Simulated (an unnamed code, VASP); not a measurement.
**Cr: VASP beside the unnamed code**

File INCAR:

```
SYSTEM = Cr
PREC = Accurate
ENCUT = 500
EDIFF = 1E-6
ISMEAR = -1
SIGMA = 0.1
LREAL = .False.
LASPH = .True.
NELM = 120
ALGO = Normal
ISIF = 2
LWAVE = .False.
LCHARG = .False.
GGA = CA
NBANDS = 12
GGA_COMPAT = .False.
```

The input KPOINTS:

```
Automatic mesh
0
Gamma
  25 25 25
  0 0 0
```

File POSCAR:

```
Cr
1.0
    0.0000000000      1.8409109476      1.8409109476
    1.8409109476      0.0000000000      1.8409109476
    1.8409109476      1.8409109476      0.0000000000
Cr
1
Direct
    0.0000000000      0.0000000000      0.0000000000
```

Input for the unnamed code:

```yaml
crystal:
  lattice:
    - [0.0, 1.8409109476, 1.8409109476]
    - [1.8409109476, 0.0, 1.8409109476]
    - [1.8409109476, 1.8409109476, 0.0]
  atoms:
    - { symbol: Cr, position: [0.0, 0.0, 0.0] }
hamiltonian:
  xc: lda
  pseudopotentials:
    kind: paw
    paw:
      Cr: "pseudopotentials/Cr.paw"
basis:
  ecutwfc: 420
  fft_grid_basis: typed
kpoints:
  mp_grid: { grid: [25, 25, 25], shift: [0, 0, 0] }
magnetization:
  spin_polarized: false
scf:
  occupations: { method: fermi_dirac, width: 0.1 }
output:
  stress: true
```

Alike in both runs: task single point; functional LDA; k mesh 25 × 25 × 25; occupations fermi-dirac, width 0.1 eV; no spin polarisation.

|  | VASP | unnamed code |
| --- | --- | --- |
| version | VASP 6.6.1 | unnamed code |
| potentials or method | VASP PAW LDA potentials, release 64 (Cr_pv), cutoff 500 eV | plane waves (420 eV) with PAW, scalar-relativistic |
| valence electrons in the cell | 12 | 14 |

|  | VASP | unnamed code | unnamed code less VASP |
| --- | --- | --- | --- |
| pressure (GPa) | -24.7 | -24.5 | +0.12 |

LDA's correlation is that of Perdew and Zunger in VASP and of Perdew and Wang (1992) in the unnamed code. VASP's potentials hold 12 valence electrons a cell and the unnamed code's 14, so a difference there can come from the potentials and not from the codes.
